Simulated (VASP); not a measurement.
# BC5 (P1) in VASP: single point with PBE

Aim: the single point of BC5 with PBE.

Everything below comes from runs of VASP 6.6.1. Logs are shortened: lines on timing, memory, paths and dates and some standing lists are left out, and cuts for length are marked.

## 1. The cell of the first run

The typed cell holds 6 atoms: a = 5.976 Å, b = 5.976 Å, c = 5.976 Å, α = 155.69°, β = 155.69°, γ = 34.64°.

## 2. Single point, PBE (atoms moved at random)

INCAR

```
SYSTEM = BC5
PREC = Accurate
ENCUT = 600
EDIFF = 1E-6
ISMEAR = -1
SIGMA = 0.05
LREAL = .False.
LASPH = .True.
NELM = 120
ALGO = Normal
ISIF = 2
LWAVE = .False.
LCHARG = .False.
GGA = PE
NBANDS = 20
GGA_COMPAT = .False.
```

KPOINTS

```
Automatic mesh
0
Gamma
  15 15 15
  0 0 0
```

POSCAR

```
BC5
1.0
   -1.2580250000      1.2580250000      5.7048810000
    1.2580250000     -1.2580250000      5.7048810000
    1.2580250000      1.2580250000     -5.7048810000
C B
5 1
Direct
    0.0759380000      0.5975860000      0.5046110000
    0.4262940000      0.9340480000      0.5194410000
    0.5111880000      0.4837860000     -0.0000590000
    0.1491420000      0.1698920000      0.0088690000
    0.8481420000      0.8567270000      0.0082600000
    0.7381950000      0.2505410000      0.4923590000
```

Potentials or basis: VASP PAW PBE potentials, release 64 (C, B).

Run with:

```bash
> cat potpaw_PBE.64/C/POTCAR potpaw_PBE.64/B/POTCAR > POTCAR
> mpirun -np 1 vasp_std > vasp.out
```

OUTCAR:

```text
SYSTEM = BC5
   PREC = Accurate
   ENCUT = 600
   EDIFF = 1E-6
   ISMEAR = -1
   LREAL = .False.
   LASPH = .True.
   NELM = 120
   ISIF = 2
   GGA = PE

 ion  position               nearest neighbor table
   1  0.076  0.598  0.505-   4 1.49   4 1.50   3 1.56   3 1.65
   2  0.426  0.934  0.519-   3 1.48   5 1.49   5 1.52   3 1.59
   3  0.511  0.484  1.000-   2 1.48   1 1.56   2 1.59   1 1.65
   4  0.149  0.170  0.009-   1 1.49   1 1.50   6 1.64   6 1.65
   5  0.848  0.857  0.008-   2 1.49   2 1.52   6 1.69   6 1.71
   6  0.738  0.251  0.492-   4 1.64   4 1.65   5 1.69   5 1.71

  LATTYP: Found a body centered tetragonal cell.
 ALAT       =     2.5160500000
 C/A-ratio  =     4.5347914390

  Lattice vectors:

 A1 = (  -1.2580250000,   1.2580250000,   5.7048810000)
 A2 = (   1.2580250000,  -1.2580250000,   5.7048810000)
 A3 = (   1.2580250000,   1.2580250000,  -5.7048810000)

Analysis of symmetry for initial positions (statically):
=====================================================================
 Subroutine PRICEL returns:
 Original cell was already a primitive cell.

 Routine SETGRP: Setting up the symmetry group for a
 body centered tetragonal supercell.

 Subroutine GETGRP returns: Found  1 space group operations
 (whereof  1 operations were pure point group operations)
 out of a pool of 16 trial point group operations.

The static configuration has the point symmetry C_1 .

Analysis of symmetry for dynamics (positions and initial velocities):
=====================================================================
 Subroutine PRICEL returns:
 Original cell was already a primitive cell.

 Routine SETGRP: Setting up the symmetry group for a
 body centered tetragonal supercell.

 Subroutine GETGRP returns: Found  1 space group operations
 (whereof  1 operations were pure point group operations)
 out of a pool of 16 trial point group operations.

The dynamic configuration has the point symmetry C_1 .

 Subroutine INISYM returns: Found  1 space group operations
 (whereof  1 operations are pure point group operations),
 and found     1 'primitive' translations

----------------------------------------------------------------------------------------

                                     Primitive cell

  volume of cell :      36.1148

  direct lattice vectors                    reciprocal lattice vectors
    -1.258025000  1.258025000  5.704881000     0.000000000  0.397448381  0.087644247
     1.258025000 -1.258025000  5.704881000     0.397448381  0.000000000  0.087644247
     1.258025000  1.258025000 -5.704881000     0.397448381  0.397448381  0.000000000

  length of vectors
     5.975861530  5.975861530  5.975861530     0.406997211  0.406997211  0.562076891

  position of ions in fractional coordinates (direct lattice)
     0.075938000  0.597586000  0.504611000
     0.426294000  0.934048000  0.519441000
     0.511188000  0.483786000  0.999941000
     0.149142000  0.169892000  0.008869000
     0.848142000  0.856727000  0.008260000
     0.738195000  0.250541000  0.492359000

  ion indices of the primitive-cell ions
   primitive index   ion index
                 1           1
                 2           2
                 3           3
                 4           4
                 5           5
                 6           6

----------------------------------------------------------------------------------------

 KPOINTS: Automatic mesh

Automatic generation of k-mesh.
 Grid dimensions read from file:
 generate k-points for:   15   15   15

 Generating k-lattice:

  Cartesian coordinates                     Fractional coordinates (reciprocal lattice)
     0.000000000  0.026496559  0.005842950     0.066666667  0.000000000  0.000000000
     0.026496559  0.000000000  0.005842950     0.000000000  0.066666667  0.000000000
     0.026496559  0.026496559  0.000000000     0.000000000  0.000000000  0.066666667

  Length of vectors
     0.027133147  0.027133147  0.037471793

  Shift w.r.t. Gamma in fractional coordinates (k-lattice)
     0.000000000  0.000000000  0.000000000

 Subroutine IBZKPT returns following result:
 ===========================================

 Found   1688 irreducible k-points:

 Following reciprocal coordinates:
            Coordinates               Weight
  0.000000  0.000000  0.000000      1.000000
  0.066667 -0.000000  0.000000      2.000000
 -0.000000  0.066667  0.000000      2.000000
 -0.000000  0.066667 -0.066667      2.000000
  0.066667 -0.000000 -0.066667      2.000000
  0.133333 -0.000000  0.000000      2.000000
[... 16 lines left out ...]
  0.000000  0.400000  0.000000      2.000000
  0.000000  0.400000 -0.400000      2.000000
 [... further k-points ...]
   k-points           NKPTS =   1688   k-points in BZ     NKDIM =   1688   number of bands    NBANDS=     20
   number of dos      NEDOS =    301   number of ions     NIONS =      6
   total plane-waves  NPLWV = 110592
   dimension x,y,z NGX =    48 NGY =   48 NGZ =   48
   dimension x,y,z NGXF=    96 NGYF=   96 NGZF=   96
   ions per type =               5   1
   NGX,Y,Z   is equivalent  to a cutoff of  13.35, 13.35, 13.35 a.u.
   NGXF,Y,Z  is equivalent  to a cutoff of  26.71, 26.71, 26.71 a.u.
 SYSTEM =  BC5
   PREC   = accura    normal or accurate (medium, high low for compatibility)
   ISTART =      0    job   : 0-new  1-cont  2-samecut
   ICHARG =      2    charge: 1-file 2-atom 10-const
   ISPIN  =      1    spin polarized calculation?
   LNONCOLLINEAR =      F non collinear calculations
   LSORBIT =      F    spin-orbit coupling
   LASPH  =      T    aspherical Exc in radial PAW
   ENCUT  =  600.0 eV  44.10 Ry    6.64 a.u.  11.94 11.94 11.94*2*pi/ulx,y,z
   NELM   =    120;   NELMIN=  2; NELMDL= -5     # of ELM steps
   EDIFF  = 0.1E-05   stopping-criterion for ELM
   LREAL  =      F    real-space projection
   EDIFFG = 0.1E-04   stopping-criterion for IOM
   NSW    =      0    number of steps for IOM
   IBRION =     -1    ionic relax: 0-MD 1-quasi-New 2-CG
   NFREE  =      0    steps in history (QN), initial steepest desc. (CG)
   ISIF   =      2    stress and relaxation
   ISYM   =      2    0-nonsym 1-usesym 2-fastsym
   POTIM  = 0.5000    time-step for ionic-motion
   TEBEG  =    0.0;   TEEND  =   0.0 temperature during run
   PSTRESS=    0.0 pullay stress
   NELECT =      23.0000    total number of electrons
   NUPDOWN=      -1.0000    fix difference up-down
   EMIN   =  10.00;   EMAX   =-10.00  energy-range for DOS
   EFERMI =   0.00;   METHOD = LEGACY
   ISMEAR =    -1;   SIGMA  =   0.05  broadening in eV -4-tet -1-fermi 0-gaus
   EFERMI_NEDOS =   21; number of points for ismear=-14 and -15
   IALGO  =     38    algorithm
   IMIX   =      4    mixing-type and parameters
     AMIX     =   0.40;   BMIX     =  1.00
     AMIX_MAG =   1.60;   BMIX_MAG =  1.00
  volume/ion in A,a.u.               =       6.02        40.62
  Fermi-wavevector in a.u.,A,eV,Ry     =   1.408496  2.661672 26.992082  1.983862
  Thomas-Fermi vector in A             =   2.530648
   LORBIT       =      0    0 simple, 1 ext, 2 COOP (PROOUT), +10 PAW based schemes
   GGA     = PE    functional components
   LHFCALC =     F    Hartree Fock is set to
   AEXX    =    0.0000 exact exchange contribution
   IVDW    =     0    specifies the selected vdW correction
   LEPSILON=     F    determine dielectric tensor
   LRPA    =     F    only Hartree local field effects (RPA)
 non-spin polarized calculation
  energy-cutoff  :      600.00
  volume of cell :       36.11
 maximum number of plane-waves:      1224
   NGX = 23   NGY = 23   NGZ = 23

 number of electron      23.0000000 magnetization

 Free energy of the ion-electron system (eV)
  ---------------------------------------------------
  ext. energy  EPLUGINS =         0.00000000
  ---------------------------------------------------
  free energy    TOTEN  =       -51.23255768 eV

  energy without entropy =      -51.22740790  energy(sigma->0) =      -51.22998279

 E-fermi :   8.5692     XC(G=0): -12.8863

 val. band max:        8.5641330055   @ k =   0.2000   0.3333  -0.4667
 cond. band min:       8.5696735960   @ k =  -0.4000  -0.2667   0.4000
 fundamental gap:      0.0055405905
 Fermi energy:         8.5691886618

 k-point     1 :       0.0000    0.0000    0.0000
  band No.  band energies     occupation
      1     -12.0571      2.00000
      2      -8.9322      2.00000
      3      -6.4929      2.00000
      4       1.2793      2.00000
      5       2.1569      2.00000
      6       3.1833      2.00000
[... 12 lines left out ...]
     19      17.8632      0.00000
     20      21.9108      0.00000

 k-point     2 :       0.0667   -0.0000    0.0000
  band No.  band energies     occupation
      1     -11.9738      2.00000
      2      -8.8723      2.00000
      3      -6.3937      2.00000
      4       1.0832      2.00000
      5       2.1795      2.00000
      6       3.0908      2.00000
[... 12 lines left out ...]
     19      18.1639      0.00000
     20      21.7939      0.00000

 k-point     3 :      -0.0000    0.0667    0.0000
  band No.  band energies     occupation
      1     -11.9738      2.00000
      2      -8.8713      2.00000
      3      -6.3940      2.00000
      4       1.0674      2.00000
      5       2.1956      2.00000
      6       2.9578      2.00000
[... 12 lines left out ...]
     19      18.3428      0.00000
     20      21.8409      0.00000

 k-point     4 :      -0.0000    0.0667   -0.0667
  band No.  band energies     occupation
      1     -11.9738      2.00000
      2      -8.8720      2.00000
      3      -6.3944      2.00000
      4       1.1260      2.00000
      5       2.0967      2.00000
      6       3.1110      2.00000
[... 429 lines left out ...]
 k-point    23 :       0.0000    0.4000    0.0000
  band No.  band energies     occupation
      1      -9.1492      2.00000
      2      -7.0053      2.00000
      3      -5.1566      2.00000
      4      -2.8991      2.00000
      5      -2.3802      2.00000
      6       1.2224      2.00000
[... 12 lines left out ...]
     19      19.8873      0.00000
     20      20.5896      0.00000

 k-point    24 :       0.0000    0.4000   -0.4000
  band No.  band energies     occupation
      1      -9.1711      2.00000
      2      -7.0460      2.00000
      3      -5.1319      2.00000
      4      -2.9525      2.00000
      5      -1.9512      2.00000
      6       1.3953      2.00000
[... 12 lines left out ...]
     19      19.7646      0.00000
     20      20.4039      0.00000

 [... further k-points ...]

------------------------ aborting loop because EDIFF is reached ----------------------------------------

  FORCE on cell =-STRESS in cart. coord.  units (eV):
  Direction    XX          YY          ZZ          XY          YZ          ZX
  --------------------------------------------------------------------------------------
  -------------------------------------------------------------------------------------
  Total       -0.0206290      0.8216295      0.5908130     -0.0047582     -0.1971452      0.2606188
  in kB       -0.9151734     36.4503315     26.2105118     -0.2110909     -8.7460422     11.5619517
  external PRESSURE =      20.5818900 kB  Pullay stress =       0.0000000 kB

 VOLUME and BASIS-vectors are now :
 -----------------------------------------------------------------------------
  energy-cutoff  :      600.00
  volume of cell :       36.11
      direct lattice vectors                 reciprocal lattice vectors
    -1.258025000  1.258025000  5.704881000     0.000000000  0.397448381  0.087644247
     1.258025000 -1.258025000  5.704881000     0.397448381  0.000000000  0.087644247
     1.258025000  1.258025000 -5.704881000     0.397448381  0.397448381  0.000000000

 POSITION                                       TOTAL-FORCE (eV/Angst)
 -----------------------------------------------------------------------------------
      1.29106     -0.02143      0.96363        -0.646959      0.528770     -2.583328
      1.29224      0.01470      4.79724        -1.514426     -0.387917      0.277300
      1.22348      1.29242     -0.02834         2.392578     -0.864352      2.321436
      0.03726     -0.01495      1.76945        -0.493428      0.152749      1.407495
      0.02119     -0.00041      9.67895        -0.108054      0.360407     -2.369431
      0.00592      1.23288      2.83177         0.370290      0.210343      0.946527
 -----------------------------------------------------------------------------------
    total drift:                               -0.000073      0.000002     -0.000137

  FREE ENERGIE OF THE ION-ELECTRON SYSTEM (eV)
  ---------------------------------------------------
  free  energy   TOTEN  =       -51.2325576791 eV

  energy  without entropy=      -51.2274079002  energy(sigma->0) =      -51.22998279
```

Run time: 39 min. Hardware: 1 thread of AMD EPYC 9R45 (Zen 5), shared host; peak memory 1.2 GiB.

What came out:

```
Free energy            : -51.2326 eV
Pressure               : 2.1 GPa
Largest force          : 3.444 eV/Å
Band gap on the k mesh : zero (an odd number of electrons rules out a gap without spin polarisation)
```

Forces in eV/Å, atoms in the order of the input:
```
C   -0.647  0.529 -2.583
C   -1.514 -0.388  0.277
C    2.393 -0.864  2.321
C   -0.493  0.153  1.407
C   -0.108  0.360 -2.369
B    0.370  0.210  0.947
```

Levels at points of the mesh, in eV from the Fermi level:
```csv
k point,band 8,band 9,band 10,band 11,band 12,band 13,band 14,band 15,band 16,band 17
"(0.00, 0.00, 0.00)",-3.71,-3.30,0.16,1.72,1.75,4.64,4.99,6.34,6.59,6.81
```

Caveat: the cell differs from its parent crystal (atoms moved at random); an odd number of electrons without spin polarisation forces a metal; a magnetic or distorted state may lie lower.
